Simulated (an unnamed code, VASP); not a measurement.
One calculation of Al4GaRu2, two programs

INCAR

```
  ALGO = Normal
  EDIFF = 1E-7
  EDIFFG = -0.08
  ENCUT = 600
  GGA = PE
  IBRION = 2
  ISIF = 3
  ISMEAR = 0
  LASPH = True
  LCHARG = False
  LREAL = False
  LWAVE = False
  NELM = 100
  NSW = 36
  PREC = Accurate
  SIGMA = 0.2
```

File KPOINTS:

```
k-points
0
Gamma
  4 4 3
```

Contents of POSCAR:

```
Al4GaRu2
1.0
    4.7644918800      0.0000000000      0.0000000000
   -2.3822459400      4.1261710000      0.0000000000
    0.0000000000      0.0000000000      5.8792116300
Al Ga Ru
4 1 2
Direct
    0.5000000000      0.0000000000      0.0000000000
    0.0000000000      0.5000000000      0.0000000000
    0.5000000000      0.5000000000      0.0000000000
    0.0000000000      0.0000000000      0.0000000000
    0.0000000000      0.0000000000      0.5000000000
    0.3333333300      0.6666666700      0.5356105000
    0.6666666700      0.3333333300      0.4643895000
```

Input for the unnamed code:

```yaml
crystal:
  lattice:
    - [4.76449188, 0.0, 0.0]
    - [-2.38224594, 4.126171, 0.0]
    - [0.0, 0.0, 5.87921163]
  atoms:
    - { symbol: Al, position: [0.5, 0.0, 0.0] }
    - { symbol: Al, position: [0.0, 0.5, 0.0] }
    - { symbol: Al, position: [0.5, 0.5, 0.0] }
    - { symbol: Al, position: [0.0, 0.0, 0.0] }
    - { symbol: Ga, position: [0.0, 0.0, 0.5] }
    - { symbol: Ru, position: [0.33333333, 0.66666667, 0.5356105] }
    - { symbol: Ru, position: [0.66666667, 0.33333333, 0.4643895] }
basis:
  ecutwfc: 420
kpoints:
  mp_grid: { grid: [4, 4, 3] }
hamiltonian:
  xc: pbe
scf:
  occupations: { method: gaussian, width: 0.2 }
  lower_state_search: "off"
output:
  forces: true
  stress: true
  eigenvalues: true
relax:
  adjacent_minimum: "off"
  f_tol: 0.08
  max_steps: 16
  cell: { stress_tol: 0.8 }
```

Alike in both runs: task relaxation of cell and atoms; functional PBE; k mesh 4 × 4 × 3; occupations gaussian, width 0.2 eV; no spin polarisation.

|  | VASP | unnamed code |
| --- | --- | --- |
| version | VASP 6.6.1 | unnamed code |
| potentials or method | VASP PAW PBE potentials, release 64 (Al, Ga_d, Ru_pv) | scalar-relativistic, plane waves, PAW |
| plane-wave cutoff (eV) | 600 | 420 |
| valence electrons in the cell | 53 | 57 |

```tsv
	VASP	unnamed code	unnamed code less VASP
gap on the k mesh at the Fermi level, each at its own relaxed structure (eV)	none	none	-
relaxed volume (Å³/atom)	15.87	15.76	-0.116
relaxed length of the cell vector where the two differ most in proportion (Å)	5.319	5.299	-0.0196
```

A gap of «none» marks a metal or a gap that the smearing closes. VASP's potentials hold 53 valence electrons a cell and the unnamed code's 57, so a difference there can come from the potentials and not from the codes.

The k mesh is coarse, so the values compare programs but aren't converged.

Cost of the runs:

|  | unnamed code | VASP |
| --- | --- | --- |
| wall time | 30 s | not given |
| run on | 1 thread | 1 core |
| processor | Arm Neoverse V1 | virtual AMD Turin |
| launch command | `dft run input.yaml --threads 1 --pin off --max-ram 2560MiB --backend cpu --events-out ev --progress --plain --runs-dir out` | `mpirun -np 1 vasp_std > vasp.out` |

Each time is that of a single run on a shared host, so it is rough. The unnamed code's time covers its whole relaxation, of 8 steps. The unnamed code was a development build.
